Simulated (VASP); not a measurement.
## CuS: single point with LDA

CuS:

```
CELL_PARAMETERS angstrom
3.28932 0.00000 0.00000
1.64466 2.84863 0.00000
1.64466 0.94954 2.68572
ATOMIC_POSITIONS crystal
Cu 0.00000 0.00000 0.00000
S 0.50000 0.50000 0.50000
```

```
Program                : VASP 6.6.1
Task                   : single point
Functional             : LDA
Potentials or basis    : VASP PAW LDA potentials, release 64 (Cu, S)
Cutoff                 : 600 eV
k mesh                 : 7 × 7 × 7
Occupations            : gaussian, width 0.1 eV
Spin                   : no spin polarisation
Dipole correction      : no
Further INCAR settings : ALGO = Normal; EDIFF = 1e-06; NBANDS = 16
```

- Pressure: 10.3 GPa
- Band gap on the k mesh: zero (an odd number of electrons rules out a gap without spin polarisation)

Levels at points of the mesh, in eV from the Fermi level:
| k point | band 5 | band 6 | band 7 | band 8 | band 9 | band 10 | band 11 | band 12 | band 13 | band 14 |
| --- | --- | --- | --- | --- | --- | --- | --- | --- | --- | --- |
| (0.00, 0.00, 0.00) | -3.64 | -3.64 | -0.86 | -0.86 | -0.86 | 5.07 | 9.83 | 9.83 | 9.83 | 12.95 |

Wall time 17 s on 1 thread of Intel(R) Xeon(R) Processor (Emerald Rapids), on a shared host, peak memory 0.14 GiB.

Caveat: the cell stands under pressure; an odd number of electrons without spin polarisation forces a metal; a magnetic or distorted state may lie lower. With open d or f shells a metallic result of LDA can be an artefact of self-interaction; +U or a hybrid may open a gap.
